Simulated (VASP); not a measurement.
# Al3Cu2: single point with r2SCAN

The system is Al3Cu2.

```
CELL_PARAMETERS angstrom
4.09195 0.00000 0.00000
-2.04598 3.54373 0.00000
0.00000 0.00000 4.99278
ATOMIC_POSITIONS crystal
Al 0.00000 0.00000 0.00000
Al 0.33333 0.66667 0.34993
Al 0.66667 0.33333 0.65007
Cu 0.33333 0.66667 0.83951
Cu 0.66667 0.33333 0.16049
```

| Property | Result |
| --- | --- |
| Program | VASP 6.6.1 |
| Task | single point |
| Functional | r2SCAN |
| Potentials or basis | VASP PAW PBE potentials, release 64 (Al, Cu) |
| Cutoff | 520 eV |
| k mesh | 6 × 6 × 4 |
| Occupations | gaussian, width 0.1 eV |
| Spin | no spin polarisation |
| Dipole correction | no |
| Further INCAR settings | ALGO = Normal; EDIFF = 1e-07; NBANDS = 24 |

```yaml
Pressure: 0.3 GPa
Largest_force: 0.044 eV/Å
Band_gap_on_the_k_mesh: zero (an odd number of electrons rules out a gap without spin polarisation)
```

Forces in eV/Å, atoms in the order of the input:
```
Al   0.000  0.000  0.000
Al   0.000  0.000 -0.044
Al   0.000  0.000  0.044
Cu   0.000  0.000  0.022
Cu   0.000  0.000 -0.022
```

Stress tensor (GPa, compression positive):
```
-0.06  0.00  0.00
 0.00 -0.06  0.00
 0.00  0.00  1.06
```

Levels at points of the mesh, in eV from the Fermi level:
```csv
k point,band 11,band 12,band 13,band 14,band 15,band 16,band 17,band 18,band 19,band 20
"(0.00, 0.00, 0.00)",-4.29,-3.79,-3.78,-0.20,-0.20,1.42,1.42,2.94,3.44,5.73
"(0.50, 0.00, 0.00)",-4.43,-4.25,-3.24,-3.19,-2.71,-0.77,0.09,0.55,3.15,4.04
"(0.00, 0.00, 0.50)",-4.34,-4.34,1.26,1.26,1.39,1.39,1.86,2.56,2.56,2.59
"(0.50, 0.00, 0.50)",-4.45,-4.36,-4.28,-3.66,-1.87,-0.19,0.93,1.15,5.50,5.80
```

Run time: 120 s on 1 thread of AMD EPYC 9R45 96-Core Processor (Zen 5) (shared host), peak memory 0.18 GiB.

Caveat: the PAW data sets were made with another functional, which shifts forces and pressure a little.
